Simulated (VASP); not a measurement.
Set up this calculation in VASP 6.6.1, as the native input.

* Task: single point
* Functional: PBE
* Potentials or basis: VASP PAW PBE potentials, release 64 (Mo_sv, S)
* Cutoff: 500 eV
* k mesh: 6 × 6 × 6
* Occupations: gaussian, width 0.01 eV
* Spin: no spin polarisation
* Dipole correction: no
* Further INCAR settings: ALGO = Normal; EDIFF = 1e-06; NBANDS = 20

The structure of MoS2 lies in POSCAR:

```
MoS2
1.0
    1.5875907347      0.9165959380      6.1939395993
   -1.5875907347      0.9165959380      6.1939395993
    0.0000000000     -1.8331918760      6.1939395993
Mo S
1 2
Direct
   -0.0000146007     -0.0000146007     -0.0000146007
    0.4170015121      0.4170015121      0.4170015121
    0.2496797553      0.2496797553      0.2496797553
```

These files were run (other wordings do the same):

INCAR

```
PREC = Accurate ; ENCUT = 500
EDIFF = 1E-6 ; ISMEAR = 0
SIGMA = 0.01 ; LREAL = False
LASPH = True ; NELM = 120
ALGO = Normal ; ISIF = 2
LWAVE = False ; LCHARG = True
GGA = PE ; LELF = True
LVHAR = True ; NBANDS = 20
GGA_COMPAT = False
```

KPOINTS

```
regular mesh
0
Gamma
  6 6 6
```

Potentials or basis: VASP PAW PBE potentials, release 64 (Mo_sv, S).

Run with:

```sh
$ cat potpaw_PBE.64/Mo_sv/POTCAR potpaw_PBE.64/S/POTCAR > POTCAR
$ mpirun -np 1 vasp_std > vasp.out
```

Results of the run:

```json
{
 "Pressure": "2.3 GPa",
 "Largest force": "0.103 eV/Å",
 "Band gap on the k mesh": "0.97 eV (least direct gap 1.69 eV)"
}
```

It took 2.2 min on 1 thread of Intel(R) Xeon(R) Processor (Emerald Rapids), on a shared host, peak memory 0.31 GiB.
